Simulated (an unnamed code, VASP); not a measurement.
**Two plane-wave programs on Ta2N**

```
Ta N
1.0
     3.11286    0.00000    0.00000
    -1.55643    2.69582    0.00000
     0.00000    0.00000    4.86984
Ta N
2 1
Cartesian
  1.5564 0.8986 3.6520
  0.0000 1.7972 1.2179
  0.0000 0.0000 0.0000
```

Alike in both runs: functional LDA; k mesh 15 × 15 × 10; occupations gaussian, width 0.1 eV; no spin polarisation.

The unnamed code relaxed the structure, and its values are those at the end. VASP's run is a single point on that final structure, the one shown.

```csv
,VASP,unnamed code
version,VASP 6.6.1,unnamed code
potentials or method,"VASP PAW LDA potentials, release 64 (Ta_pv, N)","scalar-relativistic, plane waves, PAW"
plane-wave cutoff (eV),520,420
valence electrons in the cell,27,31
```

```tsv
	VASP	unnamed code	unnamed code less VASP
gap on the k mesh at the Fermi level (eV)	none	none	-
pressure (GPa)	-12.1	-13.4	-1.30
rms of the force components (eV/Å)	0.020	0.000	-0.0204
```

The unnamed code warns that its potentials were made for another functional, while VASP's fit it. LDA's correlation is that of Perdew and Zunger in VASP and of Perdew and Wang (1992) in the unnamed code. A gap of «none» marks a metal or a gap that the smearing closes. VASP's potentials hold 27 valence electrons a cell and the unnamed code's 31, so a difference there can come from the potentials and not from the codes. The unnamed code's warnings: stress scf threshold loose.

Neither program's run includes spin-orbit coupling.

Run times:

|  | unnamed code | VASP |
| --- | --- | --- |
| wall time | 8.6 s | not given |
| run on | 4 threads | 1 core |
| processor | Arm Neoverse V2 | Intel Xeon Platinum 8259CL (Skylake/Cascade Lake) |
| launch command | `dft run input.yaml --threads 4 --pin off --max-ram 10240MiB --backend cpu --events-out ev --progress --plain --runs-dir out` | `mpirun -np 1 vasp_std > vasp.out` |

Each run was timed once on a host shared with other jobs, which can slow it. The unnamed code's time covers its whole relaxation, of 4 steps. The unnamed code was a development build.
